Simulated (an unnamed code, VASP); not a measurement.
This is a calculation of PbS for VASP 6.6.1.

The input INCAR:

```
AGGAC = 1.0 ; AGGAX = 1.0
ALDAC = 0.0 ; ALDAX = 1.0
ALGO = Normal ; EDIFF = 1E-7
ENCUT = 520 ; GGA = B5
ISIF = 2 ; ISMEAR = -1
IVDW = 12 ; LASPH = T
LCHARG = T ; LELF = T
LREAL = F ; LVHAR = T
LWAVE = F ; NBANDS = 28
NELM = 100 ; PREC = Accurate
SIGMA = 0.05 ; VDW_A1 = 0.4298
VDW_A2 = 4.2359 ; VDW_S6 = 1.0
VDW_S8 = 2.6996
```

Contents of KPOINTS:

```
k-points
0
Gamma
  7 7 6
```

File POSCAR:

```
PbS
1.0
    2.1207464379     -6.1088031065      0.0000000000
    2.1207464379      6.1088031065      0.0000000000
    0.0000000000      0.0000000000      4.3632505017
Pb S
2 2
Direct
    0.1305633500      0.8694366500      0.2500000000
    0.8694366500      0.1305633500      0.7500000000
    0.3547970900      0.6452029100      0.2500000000
    0.6452029100      0.3547970900      0.7500000000
```

Potentials or basis: VASP PAW PBE potentials, release 64 (Pb_d, S).

Run with:

```bash
$ cat potpaw_PBE.64/Pb_d/POTCAR potpaw_PBE.64/S/POTCAR > POTCAR
$ mpirun -np 1 vasp_std > vasp.out
```

Problem. Set up the same calculation for the unnamed code. Potentials there: unnamed-code PAW.

Solution. As run (the cutoff follows the program's own potentials):

The input input.yaml:

```yaml
crystal:
  lattice:
    - [2.1207464379, -6.1088031065, 0.0]
    - [2.1207464379, 6.1088031065, 0.0]
    - [0.0, 0.0, 4.3632505017]
  atoms:
    - { symbol: Pb, position: [0.13056335, 0.86943665, 0.25] }
    - { symbol: Pb, position: [0.86943665, 0.13056335, 0.75] }
    - { symbol: S, position: [0.35479709, 0.64520291, 0.25] }
    - { symbol: S, position: [0.64520291, 0.35479709, 0.75] }
hamiltonian:
  xc: blyp
  pseudopotentials: { kind: paw }
  dispersion: d3bj
kpoints:
  mp_grid: { grid: [7, 7, 6] }
scf:
  occupations: { method: fermi_dirac, width: 0.05 }
output:
  forces: true
  stress: true
  eigenvalues: true
```

Potentials or basis: unnamed-code PAW.

The run is started by

```sh
$ dft run input.yaml --threads 2 --pin off --max-ram 5120MiB --backend cpu --events-out ev --progress --plain --runs-dir out
```

Both were run:

|  | VASP | unnamed code | unnamed code less VASP |
| --- | --- | --- | --- |
| gap on the k mesh at the Fermi level (eV) | 1.35 | 1.36 | +0.004 |
| least direct gap on the mesh (eV) | 1.46 | 1.47 | +0.003 |
| pressure (GPa) | -2.4 | -2.5 | -0.03 |
| traceless stress, the component that is largest in VASP (GPa) | -0.15 | -0.17 | -0.013 |
| rms of the force components (eV/Å) | 0.031 | 0.036 | +0.0051 |

VASP's potentials were made for PBE, not for BLYP. Atom by atom the forces differ by 0.005 eV/Å (rms over components).

Spin-orbit coupling is off throughout. Noted on the unnamed code's run: odd divisions of the mesh miss points on the zone boundary, where band edges often lie, so the gap on the mesh can be too wide.

How long it took:

- unnamed code: 6.3 s of wall time on 2 threads of an Arm Neoverse V1, started by `dft run input.yaml --threads 2 --pin off --max-ram 5120MiB --backend cpu --events-out ev --progress --plain --runs-dir out`.

Each time is that of a single run on a host shared with other jobs, which can slow it. A time includes anything else that the run computed. The unnamed code was a development build. These times show the scale of the cost.
